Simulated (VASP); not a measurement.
# SnPb3Se4 (Pm-3m) in VASP: relaxation of cell and atoms with PBE

Aim: the relaxation of cell and atoms of SnPb3Se4 with PBE.

Everything below comes from runs of VASP 6.6.1. Logs are shortened: lines on timing, memory, paths and dates and some standing lists are left out, and cuts for length are marked.

## Step 1: The cell of the first run

It takes space group Pm-3m (No. 221, cubic). Conventional cell: a = 6.182 Å, b = 6.182 Å, c = 6.182 Å, α = 90.00°, β = 90.00°, γ = 90.00°. Sn (site symmetry m-3m) has 6 Se at 3.09 Å within 4.1 Å. Within 4.1 Å of Pb (site symmetry 4/mmm) lie 6 Se at 3.09 Å. Within 4.1 Å of Se (site symmetry m-3m) lie 6 Pb at 3.09 Å. Within 4.1 Å of Se (site symmetry 4/mmm) lie 2 Sn at 3.09 Å and 4 Pb at 3.09 Å.

## Step 2: Relaxation of cell and atoms, PBE

Contents of INCAR:

```
SYSTEM = SnPb3Se4
ALGO = Normal
EDIFF = 1E-6
EDIFFG = -0.01
ENCUT = 600
GGA = PE
IBRION = 2
ISIF = 3
ISMEAR = 0
LASPH = .TRUE.
LCHARG = .FALSE.
LREAL = .FALSE.
LWAVE = .FALSE.
NELM = 60
NSW = 100
PREC = Accurate
SIGMA = 0.1
```

Contents of KPOINTS:

```
k-points
0
G
  6 6 6
  0 0 0
```

Contents of POSCAR:

```
SnPb3Se4
1.0
    6.1821003000      0.0000000000      0.0000000000
    0.0000000000      6.1821003000      0.0000000000
    0.0000000000      0.0000000000      6.1821003000
Sn Pb Se
1 3 4
Direct
    0.0000000000      0.0000000000      0.0000000000
    0.5000000000      0.0000000000      0.5000000000
    0.0000000000      0.5000000000      0.5000000000
    0.5000000000      0.5000000000      0.0000000000
    0.5000000000      0.5000000000      0.5000000000
    0.0000000000      0.5000000000      0.0000000000
    0.5000000000      0.0000000000      0.0000000000
    0.0000000000      0.0000000000      0.5000000000
```

Potentials or basis: VASP PAW PBE potentials, release 64 (Sn_d, Pb_d, Se).

Launch:

```bash
$ cat potpaw_PBE.64/Sn_d/POTCAR potpaw_PBE.64/Pb_d/POTCAR potpaw_PBE.64/Se/POTCAR > POTCAR
$ mpirun -np 1 vasp_std > vasp.out
```

OUTCAR:

```text
SYSTEM = SnPb3Se4
   EDIFF = 1E-6
   EDIFFG = -0.01
   ENCUT = 600
   GGA = PE
   IBRION = 2
   ISIF = 3
   ISMEAR = 0
   LASPH = .TRUE.
   LREAL = .FALSE.
   NELM = 60
   NSW = 100
   PREC = Accurate

 ion  position               nearest neighbor table
   1  0.000  0.000  0.000-   6 3.09   7 3.09   8 3.09   8 3.09   6 3.09   7 3.09
   2  0.500  0.000  0.500-   5 3.09   7 3.09   8 3.09   7 3.09   5 3.09   8 3.09
   3  0.000  0.500  0.500-   5 3.09   6 3.09   8 3.09   6 3.09   8 3.09   5 3.09
   4  0.500  0.500  0.000-   5 3.09   6 3.09   7 3.09   5 3.09   7 3.09   6 3.09
   5  0.500  0.500  0.500-   2 3.09   3 3.09   4 3.09   4 3.09   2 3.09   3 3.09
   6  0.000  0.500  0.000-   1 3.09   3 3.09   4 3.09   3 3.09   1 3.09   4 3.09
   7  0.500  0.000  0.000-   1 3.09   2 3.09   4 3.09   2 3.09   4 3.09   1 3.09
   8  0.000  0.000  0.500-   1 3.09   2 3.09   3 3.09   1 3.09   3 3.09   2 3.09

  LATTYP: Found a simple cubic cell.
 ALAT       =     6.1821003000

  Lattice vectors:

 A1 = (   6.1821003000,   0.0000000000,   0.0000000000)
 A2 = (   0.0000000000,   6.1821003000,   0.0000000000)
 A3 = (   0.0000000000,   0.0000000000,   6.1821003000)

Analysis of symmetry for initial positions (statically):
=====================================================================
 Subroutine PRICEL returns:
 Original cell was already a primitive cell.

 Routine SETGRP: Setting up the symmetry group for a
 simple cubic supercell.

 Subroutine GETGRP returns: Found 48 space group operations
 (whereof 48 operations were pure point group operations)
 out of a pool of 48 trial point group operations.

The static configuration has the point symmetry O_h .

Analysis of symmetry for dynamics (positions and initial velocities):
=====================================================================
 Subroutine PRICEL returns:
 Original cell was already a primitive cell.

 Routine SETGRP: Setting up the symmetry group for a
 simple cubic supercell.

 Subroutine GETGRP returns: Found 48 space group operations
 (whereof 48 operations were pure point group operations)
 out of a pool of 48 trial point group operations.

The dynamic configuration has the point symmetry O_h .

 Subroutine INISYM returns: Found 48 space group operations
 (whereof 48 operations are pure point group operations),
 and found     1 'primitive' translations

----------------------------------------------------------------------------------------

                                     Primitive cell

  volume of cell :     236.2698

  direct lattice vectors                    reciprocal lattice vectors
     6.182100300  0.000000000  0.000000000     0.161757324  0.000000000  0.000000000
     0.000000000  6.182100300  0.000000000     0.000000000  0.161757324  0.000000000
     0.000000000  0.000000000  6.182100300     0.000000000  0.000000000  0.161757324

  length of vectors
     6.182100300  6.182100300  6.182100300     0.161757324  0.161757324  0.161757324

  position of ions in fractional coordinates (direct lattice)
     0.000000000  0.000000000  0.000000000
     0.500000000  0.000000000  0.500000000
     0.000000000  0.500000000  0.500000000
     0.500000000  0.500000000  0.000000000
     0.500000000  0.500000000  0.500000000
     0.000000000  0.500000000  0.000000000
     0.500000000  0.000000000  0.000000000
     0.000000000  0.000000000  0.500000000

  ion indices of the primitive-cell ions
   primitive index   ion index
                 1           1
                 2           2
                 3           3
                 4           4
                 5           5
                 6           6
                 7           7
                 8           8

----------------------------------------------------------------------------------------

 KPOINTS: k-points

Automatic generation of k-mesh.
 Grid dimensions read from file:
 generate k-points for:    6    6    6

 Generating k-lattice:

  Cartesian coordinates                     Fractional coordinates (reciprocal lattice)
     0.026959554  0.000000000  0.000000000     0.166666667  0.000000000  0.000000000
     0.000000000  0.026959554  0.000000000     0.000000000  0.166666667  0.000000000
     0.000000000  0.000000000  0.026959554     0.000000000  0.000000000  0.166666667

  Length of vectors
     0.026959554  0.026959554  0.026959554

  Shift w.r.t. Gamma in fractional coordinates (k-lattice)
     0.000000000  0.000000000  0.000000000

 Subroutine IBZKPT returns following result:
 ===========================================

 Found     20 irreducible k-points:

 Following reciprocal coordinates:
            Coordinates               Weight
  0.000000  0.000000  0.000000      1.000000
  0.166667  0.000000  0.000000      6.000000
  0.333333  0.000000  0.000000      6.000000
  0.500000  0.000000  0.000000      3.000000
  0.166667  0.166667  0.000000     12.000000
  0.333333  0.166667  0.000000     24.000000
[... 12 lines left out ...]
  0.500000  0.500000  0.333333      6.000000
  0.500000  0.500000  0.500000      1.000000
   k-points           NKPTS =     20   k-points in BZ     NKDIM =     20   number of bands    NBANDS=     48
   number of dos      NEDOS =    301   number of ions     NIONS =      8
   total plane-waves  NPLWV = 125000
   dimension x,y,z NGX =    50 NGY =   50 NGZ =   50
   dimension x,y,z NGXF=   100 NGYF=  100 NGZF=  100
   ions per type =               1   3   4
   NGX,Y,Z   is equivalent  to a cutoff of  13.45, 13.45, 13.45 a.u.
   NGXF,Y,Z  is equivalent  to a cutoff of  26.89, 26.89, 26.89 a.u.
 SYSTEM =  SnPb3Se4
   PREC   = accura    normal or accurate (medium, high low for compatibility)
   ISTART =      0    job   : 0-new  1-cont  2-samecut
   ICHARG =      2    charge: 1-file 2-atom 10-const
   ISPIN  =      1    spin polarized calculation?
   LNONCOLLINEAR =      F non collinear calculations
   LSORBIT =      F    spin-orbit coupling
   LASPH  =      T    aspherical Exc in radial PAW
   ENCUT  =  600.0 eV  44.10 Ry    6.64 a.u.  12.35 12.35 12.35*2*pi/ulx,y,z
   NELM   =     60;   NELMIN=  2; NELMDL= -5     # of ELM steps
   EDIFF  = 0.1E-05   stopping-criterion for ELM
   LREAL  =      F    real-space projection
   EDIFFG = -.1E-01   stopping-criterion for IOM
   NSW    =    100    number of steps for IOM
   IBRION =      2    ionic relax: 0-MD 1-quasi-New 2-CG
   NFREE  =      1    steps in history (QN), initial steepest desc. (CG)
   ISIF   =      3    stress and relaxation
   ISYM   =      2    0-nonsym 1-usesym 2-fastsym
   POTIM  = 0.5000    time-step for ionic-motion
   TEBEG  =    0.0;   TEEND  =   0.0 temperature during run
   PSTRESS=    0.0 pullay stress
   NELECT =      80.0000    total number of electrons
   NUPDOWN=      -1.0000    fix difference up-down
   EMIN   =  10.00;   EMAX   =-10.00  energy-range for DOS
   EFERMI =   0.00;   METHOD = LEGACY
   ISMEAR =     0;   SIGMA  =   0.10  broadening in eV -4-tet -1-fermi 0-gaus
   EFERMI_NEDOS =   21; number of points for ismear=-14 and -15
   IALGO  =     38    algorithm
   IMIX   =      4    mixing-type and parameters
     AMIX     =   0.40;   BMIX     =  1.00
     AMIX_MAG =   1.60;   BMIX_MAG =  1.00
  volume/ion in A,a.u.               =      29.53       199.30
  Fermi-wavevector in a.u.,A,eV,Ry     =   1.141043  2.156259 17.714510  1.301980
  Thomas-Fermi vector in A             =   2.277744
   LORBIT       =      0    0 simple, 1 ext, 2 COOP (PROOUT), +10 PAW based schemes
   GGA     = PE    functional components
   LHFCALC =     F    Hartree Fock is set to
   AEXX    =    0.0000 exact exchange contribution
   IVDW    =     0    specifies the selected vdW correction
   LEPSILON=     F    determine dielectric tensor
   LRPA    =     F    only Hartree local field effects (RPA)
 conjugate gradient relaxation of ions
 non-spin polarized calculation
 Gauss-broadening in eV      SIGMA  =   0.10
  energy-cutoff  :      600.00
  volume of cell :      236.27
 maximum number of plane-waves:      7925
 NGX is ok and might be reduce to    50

 number of electron      79.9999981 magnetization

 Free energy of the ion-electron system (eV)
  ---------------------------------------------------
  ext. energy  EPLUGINS =         0.00000000
  ---------------------------------------------------
  free energy    TOTEN  =       -32.77791142 eV

  energy without entropy =      -32.77708699  energy(sigma->0) =      -32.77749921

 E-fermi :   4.9451     XC(G=0):  -9.3549

 val. band max:        4.7420564297   @ k =   0.5000   0.5000   0.3333
 cond. band min:       4.9809512488   @ k =   0.5000   0.5000   0.5000
 fundamental gap:      0.2388948190
 Fermi energy:         4.9450937292

 k-point     1 :       0.0000    0.0000    0.0000
  band No.  band energies     occupation
      1     -16.7634      2.00000
      2     -16.7634      2.00000
      3     -16.7593      2.00000
      4     -16.7593      2.00000
      5     -16.7593      2.00000
      6     -12.2309      2.00000
[... 40 lines left out ...]
     47       9.9874      0.00000
     48      10.0143      0.00000

 k-point     2 :       0.1667    0.0000    0.0000
  band No.  band energies     occupation
      1     -16.7634      2.00000
      2     -16.7631      2.00000
      3     -16.7593      2.00000
      4     -16.7593      2.00000
      5     -16.7593      2.00000
      6     -12.2231      2.00000
[... 40 lines left out ...]
     47       9.1010      0.00000
     48       9.2637      0.00000

 k-point     3 :       0.3333    0.0000    0.0000
  band No.  band energies     occupation
      1     -16.7634      2.00000
      2     -16.7623      2.00000
      3     -16.7593      2.00000
      4     -16.7593      2.00000
      5     -16.7593      2.00000
      6     -12.2074      2.00000
[... 856 lines left out ...]
     47       6.5343      0.00000
     48       6.5422      0.00000

 k-point    20 :       0.5000    0.5000    0.5000
  band No.  band energies     occupation
      1     -16.7612      2.00000
      2     -16.7612      2.00000
      3     -16.7594      2.00000
      4     -16.7594      2.00000
      5     -16.7594      2.00000
      6     -12.1455      2.00000
[... 40 lines left out ...]
     47       6.2389      0.00000
     48       6.4268      0.00000

------------------------ aborting loop because EDIFF is reached ----------------------------------------

  FORCE on cell =-STRESS in cart. coord.  units (eV):
  Direction    XX          YY          ZZ          XY          YZ          ZX
  --------------------------------------------------------------------------------------
  -------------------------------------------------------------------------------------
  Total        0.0057251      0.0057251      0.0057251      0.0000000     -0.0000000      0.0000000
  in kB        0.0388229      0.0388229      0.0388229      0.0000000     -0.0000000      0.0000000
  external PRESSURE =       0.0388229 kB  Pullay stress =       0.0000000 kB

 VOLUME and BASIS-vectors are now :
 -----------------------------------------------------------------------------
  energy-cutoff  :      600.00
  volume of cell :      236.27
      direct lattice vectors                 reciprocal lattice vectors
     6.182100300  0.000000000  0.000000000     0.161757324  0.000000000  0.000000000
     0.000000000  6.182100300  0.000000000     0.000000000  0.161757324  0.000000000
     0.000000000  0.000000000  6.182100300     0.000000000  0.000000000  0.161757324

 POSITION                                       TOTAL-FORCE (eV/Angst)
 -----------------------------------------------------------------------------------
      0.00000      0.00000      0.00000         0.000000      0.000000      0.000000
      3.09105      0.00000      3.09105         0.000000      0.000000      0.000000
      0.00000      3.09105      3.09105         0.000000      0.000000      0.000000
      3.09105      3.09105      0.00000         0.000000      0.000000      0.000000
      3.09105      3.09105      3.09105         0.000000      0.000000      0.000000
      0.00000      3.09105      0.00000         0.000000      0.000000      0.000000
      3.09105      0.00000      0.00000         0.000000      0.000000      0.000000
      0.00000      0.00000      3.09105         0.000000      0.000000      0.000000
 -----------------------------------------------------------------------------------
    total drift:                                0.000000      0.000000      0.000000

  FREE ENERGIE OF THE ION-ELECTRON SYSTEM (eV)
  ---------------------------------------------------
  free  energy   TOTEN  =       -32.7779114187 eV

  energy  without entropy=      -32.7770869947  energy(sigma->0) =      -32.77749921

 reached required accuracy - stopping structural energy minimisation
```

Wall time 8.5 min (1 thread of Intel Xeon 8259CL, shared host); peak memory 0.51 GiB.

What came out:

| Property | Result |
| --- | --- |
| Free energy | -32.7779 eV |
| Pressure after relaxing | 0.0 GPa |
| Band gap on the k mesh | zero (filled and empty bands touch) |

Final structure:
```cif
data_structure
_symmetry_space_group_name_H-M 'P 1'
_symmetry_Int_Tables_number 1
_cell_length_a 6.1821
_cell_length_b 6.1821
_cell_length_c 6.1821
_cell_angle_alpha 90.000
_cell_angle_beta 90.000
_cell_angle_gamma 90.000
_cell_volume 236.27
loop_
_atom_site_label
_atom_site_type_symbol
_atom_site_fract_x
_atom_site_fract_y
_atom_site_fract_z
_atom_site_occupancy
Sn1 Sn 0.00000 0.00000 0.00000 1
Pb1 Pb 0.50000 0.00000 0.50000 1
Pb2 Pb 0.00000 0.50000 0.50000 1
Pb3 Pb 0.50000 0.50000 0.00000 1
Se1 Se 0.50000 0.50000 0.50000 1
Se2 Se 0.00000 0.50000 0.00000 1
Se3 Se 0.50000 0.00000 0.00000 1
Se4 Se 0.00000 0.00000 0.50000 1
```

Levels at points of the mesh, in eV from the Fermi level:
```csv
k point,band 38,band 39,band 40,band 41,band 42,band 43
"(0.00, 0.00, 0.00)",-2.03,-2.03,-2.03,3.45,3.45,3.45
"(0.50, 0.00, 0.00)",-1.73,-1.02,-0.94,1.45,1.64,2.02
"(0.50, 0.50, 0.00)",-1.02,-1.02,-0.66,1.02,1.02,1.12
"(0.50, 0.50, 0.50)",-0.33,-0.33,0.04,0.04,0.04,0.09
```

Caveat: the relaxation stopped at its first step, so nothing moved; semilocal functionals underestimate gaps, and a narrow one can read as zero; spin-orbit coupling is left out, which moves the levels of the heavy elements.

The gap in the log of VASP goes by the Fermi energy; the results here count the filled bands.